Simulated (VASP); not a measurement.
Runs of VASP 6.6.1 on K. The structure is that of space group P6/mmm (No. 191), or close to it. The cells are those of the table. This isn't the form of K at room conditions, which is bcc.

```csv
task,cell,cutoff (eV),gap on the mesh (eV),pressure (GPa),relaxed volume (Å³/atom)
relaxation of shape and atoms at fixed volume,"relaxed from a = 6.555, b = 6.555, c = 3.895 Å, angles 90.0, 90.0, 120.0°, 3 atoms",600,none,3.4,-
single point,"a = 6.200, b = 6.200, c = 3.684 Å, angles 90.0, 90.0, 120.0°, 3 atoms",520,none,6.3,-
relaxation of cell and atoms,"relaxed from a = 7.441, b = 7.441, c = 4.613 Å, angles 90.0, 90.0, 120.0°, 3 atoms",600,none,0.0,74.38
relaxation of shape and atoms at fixed volume,"relaxed from a = 7.439, b = 7.439, c = 4.421 Å, angles 90.0, 90.0, 120.0°, 3 atoms",600,none,0.2,(a)
```

Alike in all rows: level PBE; potentials or basis VASP PAW PBE potentials, release 64 (K_sv); no spin polarisation; k mesh 5 × 5 × 7; smearing fermi-dirac 0.1 eV.

Problem. Estimate the missing entries.

Solution. (a) 70.63.

Caveats: the cell stands under pressure (at least some runs).

A gap of «none» marks levels without a gap at the run's occupations.

Wall times with 3 atoms in the input: PBE cell relaxation (3 runs), 28 s to 3.6 min each; PBE single point, 83 s. They ran on one MPI rank of Intel Xeon 6975P-C (Granite Rapids). Launch command: `mpirun -np 1 vasp_std > vasp.out`. Each time covers all that its run computed. The hosts were shared with other jobs, which can slow a run.
